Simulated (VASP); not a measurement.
# TiN (Fm-3m) in VASP: single point with PBEsol

Aim: the single point of TiN with PBEsol.

Everything below comes from runs of VASP 6.6.1. Logs are shortened: lines on timing, memory, paths and dates and some standing lists are left out, and cuts for length are marked.

**1. The cell of the first run**

It takes space group Fm-3m (No. 225, cubic). The conventional cell has a = 4.238 Å, b = 4.238 Å, c = 4.238 Å, α = 90.00°, β = 90.00°, γ = 90.00°. Within 2.8 Å of Ti (site symmetry m-3m) lie 6 N at 2.12 Å. N (site symmetry m-3m) has 6 Ti at 2.12 Å within 2.8 Å.

**2. Single point, PBEsol**

Input file INCAR:

```
SYSTEM = TiN
PREC = Accurate
ENCUT = 600
EDIFF = 1E-6
ISMEAR = 0
SIGMA = 0.1
LREAL = .False.
LASPH = .True.
NELM = 120
ALGO = Normal
ISIF = 2
LWAVE = .False.
LCHARG = .False.
GGA = PS
NBANDS = 16
GGA_COMPAT = .False.
```

Input file KPOINTS:

```
regular mesh
0
Gamma
  8 8 8
  0 0 0
```

Input file POSCAR:

```
TiN
1.0
    0.0000000000      2.1190000000      2.1190000000
    2.1190000000      0.0000000000      2.1190000000
    2.1190000000      2.1190000000      0.0000000000
Ti N
1 1
Direct
    0.0000000000      0.0000000000      0.0000000000
    0.5000000000      0.5000000000      0.5000000000
```

Potentials or basis: VASP PAW PBE potentials, release 64 (Ti_sv, N).

Command:

```
cat potpaw_PBE.64/Ti_sv/POTCAR potpaw_PBE.64/N/POTCAR > POTCAR
mpirun -np 1 vasp_std > vasp.out
```

OUTCAR:

```text
SYSTEM = TiN
   PREC = Accurate
   ENCUT = 600
   EDIFF = 1E-6
   ISMEAR = 0
   LREAL = .False.
   LASPH = .True.
   NELM = 120
   ISIF = 2
   GGA = PS

 ion  position               nearest neighbor table
   1  0.000  0.000  0.000-   2 2.12   2 2.12   2 2.12   2 2.12   2 2.12   2 2.12
   2  0.500  0.500  0.500-   1 2.12   1 2.12   1 2.12   1 2.12   1 2.12   1 2.12

  LATTYP: Found a face centered cubic cell.
 ALAT       =     4.2380000000

  Lattice vectors:

 A1 = (   0.0000000000,   2.1190000000,   2.1190000000)
 A2 = (   2.1190000000,   0.0000000000,   2.1190000000)
 A3 = (   2.1190000000,   2.1190000000,   0.0000000000)

Analysis of symmetry for initial positions (statically):
=====================================================================
 Subroutine PRICEL returns:
 Original cell was already a primitive cell.

 Routine SETGRP: Setting up the symmetry group for a
 face centered cubic supercell.

 Subroutine GETGRP returns: Found 48 space group operations
 (whereof 48 operations were pure point group operations)
 out of a pool of 48 trial point group operations.

The static configuration has the point symmetry O_h .

Analysis of symmetry for dynamics (positions and initial velocities):
=====================================================================
 Subroutine PRICEL returns:
 Original cell was already a primitive cell.

 Routine SETGRP: Setting up the symmetry group for a
 face centered cubic supercell.

 Subroutine GETGRP returns: Found 48 space group operations
 (whereof 48 operations were pure point group operations)
 out of a pool of 48 trial point group operations.

The dynamic configuration has the point symmetry O_h .

 Subroutine INISYM returns: Found 48 space group operations
 (whereof 48 operations are pure point group operations),
 and found     1 'primitive' translations

----------------------------------------------------------------------------------------

                                     Primitive cell

  volume of cell :      19.0293

  direct lattice vectors                    reciprocal lattice vectors
     0.000000000  2.119000000  2.119000000    -0.235960359  0.235960359  0.235960359
     2.119000000  0.000000000  2.119000000     0.235960359 -0.235960359  0.235960359
     2.119000000  2.119000000  0.000000000     0.235960359  0.235960359 -0.235960359

  length of vectors
     2.996718539  2.996718539  2.996718539     0.408695330  0.408695330  0.408695330

  position of ions in fractional coordinates (direct lattice)
     0.000000000  0.000000000  0.000000000
     0.500000000  0.500000000  0.500000000

  ion indices of the primitive-cell ions
   primitive index   ion index
                 1           1
                 2           2

----------------------------------------------------------------------------------------

 KPOINTS: regular mesh

Automatic generation of k-mesh.
 Grid dimensions read from file:
 generate k-points for:    8    8    8

 Generating k-lattice:

  Cartesian coordinates                     Fractional coordinates (reciprocal lattice)
    -0.029495045  0.029495045  0.029495045     0.125000000  0.000000000  0.000000000
     0.029495045 -0.029495045  0.029495045     0.000000000  0.125000000  0.000000000
     0.029495045  0.029495045 -0.029495045     0.000000000  0.000000000  0.125000000

  Length of vectors
     0.051086916  0.051086916  0.051086916

  Shift w.r.t. Gamma in fractional coordinates (k-lattice)
     0.000000000  0.000000000  0.000000000

 Subroutine IBZKPT returns following result:
 ===========================================

 Found     29 irreducible k-points:

 Following reciprocal coordinates:
            Coordinates               Weight
  0.000000  0.000000  0.000000      1.000000
  0.125000  0.000000  0.000000      8.000000
  0.250000  0.000000  0.000000      8.000000
  0.375000  0.000000  0.000000      8.000000
  0.500000  0.000000  0.000000      4.000000
  0.125000  0.125000  0.000000      6.000000
[... 16 lines left out ...]
  0.500000  0.250000  0.125000     48.000000
 -0.375000  0.250000  0.125000     24.000000
 [... further k-points ...]
   k-points           NKPTS =     29   k-points in BZ     NKDIM =     29   number of bands    NBANDS=     16
   number of dos      NEDOS =    301   number of ions     NIONS =      2
   total plane-waves  NPLWV =  13824
   dimension x,y,z NGX =    24 NGY =   24 NGZ =   24
   dimension x,y,z NGXF=    48 NGYF=   48 NGZF=   48
   ions per type =               1   1
   NGX,Y,Z   is equivalent  to a cutoff of  13.31, 13.31, 13.31 a.u.
   NGXF,Y,Z  is equivalent  to a cutoff of  26.63, 26.63, 26.63 a.u.
 SYSTEM =  TiN
   PREC   = accura    normal or accurate (medium, high low for compatibility)
   ISTART =      0    job   : 0-new  1-cont  2-samecut
   ICHARG =      2    charge: 1-file 2-atom 10-const
   ISPIN  =      1    spin polarized calculation?
   LNONCOLLINEAR =      F non collinear calculations
   LSORBIT =      F    spin-orbit coupling
   LASPH  =      T    aspherical Exc in radial PAW
   ENCUT  =  600.0 eV  44.10 Ry    6.64 a.u.   5.99  5.99  5.99*2*pi/ulx,y,z
   NELM   =    120;   NELMIN=  2; NELMDL= -5     # of ELM steps
   EDIFF  = 0.1E-05   stopping-criterion for ELM
   LREAL  =      F    real-space projection
   EDIFFG = 0.1E-04   stopping-criterion for IOM
   NSW    =      0    number of steps for IOM
   IBRION =     -1    ionic relax: 0-MD 1-quasi-New 2-CG
   NFREE  =      0    steps in history (QN), initial steepest desc. (CG)
   ISIF   =      2    stress and relaxation
   ISYM   =      2    0-nonsym 1-usesym 2-fastsym
   POTIM  = 0.5000    time-step for ionic-motion
   TEBEG  =    0.0;   TEEND  =   0.0 temperature during run
   PSTRESS=    0.0 pullay stress
   NELECT =      17.0000    total number of electrons
   NUPDOWN=      -1.0000    fix difference up-down
   EMIN   =  10.00;   EMAX   =-10.00  energy-range for DOS
   EFERMI =   0.00;   METHOD = LEGACY
   ISMEAR =     0;   SIGMA  =   0.10  broadening in eV -4-tet -1-fermi 0-gaus
   EFERMI_NEDOS =   21; number of points for ismear=-14 and -15
   IALGO  =     38    algorithm
   IMIX   =      4    mixing-type and parameters
     AMIX     =   0.40;   BMIX     =  1.00
     AMIX_MAG =   1.60;   BMIX_MAG =  1.00
  volume/ion in A,a.u.               =       9.51        64.21
  Fermi-wavevector in a.u.,A,eV,Ry     =   1.576704  2.979539 33.824024  2.485996
  Thomas-Fermi vector in A             =   2.677497
   LORBIT       =      0    0 simple, 1 ext, 2 COOP (PROOUT), +10 PAW based schemes
   GGA     = PS    functional components
   LHFCALC =     F    Hartree Fock is set to
   AEXX    =    0.0000 exact exchange contribution
   IVDW    =     0    specifies the selected vdW correction
   LEPSILON=     F    determine dielectric tensor
   LRPA    =     F    only Hartree local field effects (RPA)
 non-spin polarized calculation
 Gauss-broadening in eV      SIGMA  =   0.10
  energy-cutoff  :      600.00
  volume of cell :       19.03
 maximum number of plane-waves:       652
   NGX = 11   NGY = 11   NGZ = 11

 number of electron      17.0000002 magnetization

 Free energy of the ion-electron system (eV)
  ---------------------------------------------------
  ext. energy  EPLUGINS =         0.00000000
  ---------------------------------------------------
  free energy    TOTEN  =       -20.76479657 eV

  energy without entropy =      -20.75626438  energy(sigma->0) =      -20.76053048

 E-fermi :  11.3600     XC(G=0): -13.2367

 val. band max:       11.3568668801   @ k =   0.3750   0.1250   0.0000
 cond. band min:      11.3826661137   @ k =  -0.3750   0.3750   0.1250
 fundamental gap:      0.0257992336
 Fermi energy:        11.3600449661

 k-point     1 :       0.0000    0.0000    0.0000
  band No.  band energies     occupation
      1     -46.2476      2.00000
      2     -22.3263      2.00000
      3     -22.3263      2.00000
      4     -22.3263      2.00000
      5      -5.7155      2.00000
      6       9.3175      2.00000
[... 8 lines left out ...]
     15      24.4092      0.00000
     16      31.1036      0.00000

 k-point     2 :       0.1250    0.0000    0.0000
  band No.  band energies     occupation
      1     -46.2329      2.00000
      2     -22.4284      2.00000
      3     -22.3349      2.00000
      4     -22.3349      2.00000
      5      -5.4125      2.00000
      6       7.9268      2.00000
[... 8 lines left out ...]
     15      24.5652      0.00000
     16      30.6212      0.00000

 k-point     3 :       0.2500    0.0000    0.0000
  band No.  band energies     occupation
      1     -46.1974      2.00000
      2     -22.6677      2.00000
      3     -22.3553      2.00000
      4     -22.3553      2.00000
      5      -4.6191      2.00000
      6       5.7792      2.00000
[... 8 lines left out ...]
     15      24.2172      0.00000
     16      28.8460      0.00000

 k-point     4 :       0.3750    0.0000    0.0000
  band No.  band energies     occupation
      1     -46.1616      2.00000
      2     -22.8983      2.00000
      3     -22.3755      2.00000
      4     -22.3755      2.00000
      5      -3.6769      2.00000
      6       3.9733      2.00000
[... 8 lines left out ...]
     15      24.5051      0.00000
     16      26.7391      0.00000
[... 324 lines left out ...]
 k-point    22 :       0.3750    0.2500    0.1250
  band No.  band energies     occupation
      1     -46.1710      2.00000
      2     -22.7110      2.00000
      3     -22.4731      2.00000
      4     -22.3890      2.00000
      5      -4.2725      2.00000
      6       4.9888      2.00000
[... 8 lines left out ...]
     15      24.2877      0.00000
     16      26.4253      0.00000

 k-point    23 :       0.5000    0.2500    0.1250
  band No.  band energies     occupation
      1     -46.1423      2.00000
      2     -22.8310      2.00000
      3     -22.5330      2.00000
      4     -22.4203      2.00000
      5      -3.7452      2.00000
      6       4.4135      2.00000
[... 8 lines left out ...]
     15      23.9029      0.00000
     16      25.2938      0.00000

 k-point    24 :      -0.3750    0.2500    0.1250
  band No.  band energies     occupation
      1     -46.1304      2.00000
      2     -22.8829      2.00000
      3     -22.5484      2.00000
      4     -22.4395      2.00000
      5      -3.5147      2.00000
      6       4.1772      2.00000
[... 8 lines left out ...]
     15      24.1247      0.00000
     16      25.0182      0.00000

 [... further k-points ...]

------------------------ aborting loop because EDIFF is reached ----------------------------------------

  FORCE on cell =-STRESS in cart. coord.  units (eV):
  Direction    XX          YY          ZZ          XY          YZ          ZX
  --------------------------------------------------------------------------------------
  -------------------------------------------------------------------------------------
  Total       -0.7583069     -0.7583069     -0.7583069      0.0000000      0.0000000     -0.0000000
  in kB      -63.8458599    -63.8458599    -63.8458599      0.0000000      0.0000000     -0.0000000
  external PRESSURE =     -63.8458599 kB  Pullay stress =       0.0000000 kB

 VOLUME and BASIS-vectors are now :
 -----------------------------------------------------------------------------
  energy-cutoff  :      600.00
  volume of cell :       19.03
      direct lattice vectors                 reciprocal lattice vectors
     0.000000000  2.119000000  2.119000000    -0.235960359  0.235960359  0.235960359
     2.119000000  0.000000000  2.119000000     0.235960359 -0.235960359  0.235960359
     2.119000000  2.119000000  0.000000000     0.235960359  0.235960359 -0.235960359

 POSITION                                       TOTAL-FORCE (eV/Angst)
 -----------------------------------------------------------------------------------
      0.00000      0.00000      0.00000         0.000000     -0.000000     -0.000000
      2.11900      2.11900      2.11900        -0.000000      0.000000      0.000000
 -----------------------------------------------------------------------------------
    total drift:                                0.000000     -0.000000     -0.000000

  FREE ENERGIE OF THE ION-ELECTRON SYSTEM (eV)
  ---------------------------------------------------
  free  energy   TOTEN  =       -20.7647965745 eV

  energy  without entropy=      -20.7562643765  energy(sigma->0) =      -20.76053048
```

It took 5.9 s on 1 thread of Intel Xeon 8481C, shared host; peak memory 0.14 GiB.

Results:

```
Free energy            : -20.7648 eV
Pressure               : -6.4 GPa
Band gap on the k mesh : zero (an odd number of electrons rules out a gap without spin polarisation)
```

Levels at points of the mesh, in eV from the Fermi level:
```csv
k point,band 6,band 7,band 8,band 9,band 10,band 11,band 12,band 13
"(0.00, 0.00, 0.00)",-2.04,-2.04,-2.04,-0.64,-0.64,-0.64,0.57,0.57
"(0.50, 0.00, 0.00)",-8.15,-5.52,-5.52,1.70,1.70,2.38,5.79,5.79
"(0.50, 0.50, 0.00)",-5.87,-3.24,-3.24,-3.13,1.65,2.42,2.42,3.66
```

Caveat: the cell stands under tension; the PAW data sets were made with another functional, which shifts forces and pressure a little; an odd number of electrons without spin polarisation forces a metal; a magnetic or distorted state may lie lower.

The gap in the log of VASP goes by the Fermi energy; the results here count the filled bands.